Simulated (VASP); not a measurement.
A run of VASP 6.6.1:

INCAR

```
  PREC = Accurate
  ENCUT = 600
  EDIFF = 1E-7
  ISMEAR = 0
  SIGMA = 0.1
  LREAL = F
  LASPH = T
  NELM = 80
  ALGO = Normal
  ISIF = 3
  LWAVE = F
  LCHARG = F
  GGA = PE
  IBRION = 2
  NSW = 90
  EDIFFG = -0.04
```

The input KPOINTS:

```
regular mesh
0
Gamma
  4 4 4
```

The input POSCAR:

```
HfTi2Si2
1.0
    4.4716843700      0.0000000000      0.0000000000
    0.0000000000      4.4716843700      0.0000000000
    0.0000000000      0.0000000000      4.1222248500
Hf Ti Si
1 2 2
Direct
    0.0000000000      0.0000000000      0.0000000000
    0.0000000000      0.5000000000      0.0000000000
    0.5000000000      0.0000000000      0.0000000000
    0.5000000000      0.5000000000      0.0000000000
    0.0000000000      0.0000000000      0.5000000000
```

Potentials or basis: VASP PAW PBE potentials, release 64 (Hf_pv, Ti_sv, Si).

Run with:

```console
$ cat potpaw_PBE.64/Hf_pv/POTCAR potpaw_PBE.64/Ti_sv/POTCAR potpaw_PBE.64/Si/POTCAR > POTCAR
$ mpirun -np 1 vasp_std > vasp.out
```

Hardware: 1 thread of Intel(R) Xeon(R) 6975P-C (Granite Rapids), on a shared host.

Q: How long does it take, and how much memory?

A: It took 2.3 min on 1 thread of Intel(R) Xeon(R) 6975P-C (Granite Rapids), with other jobs on the host, peak memory 0.24 GiB. Counts: scf iterations 92, k points 18, ion steps 6.
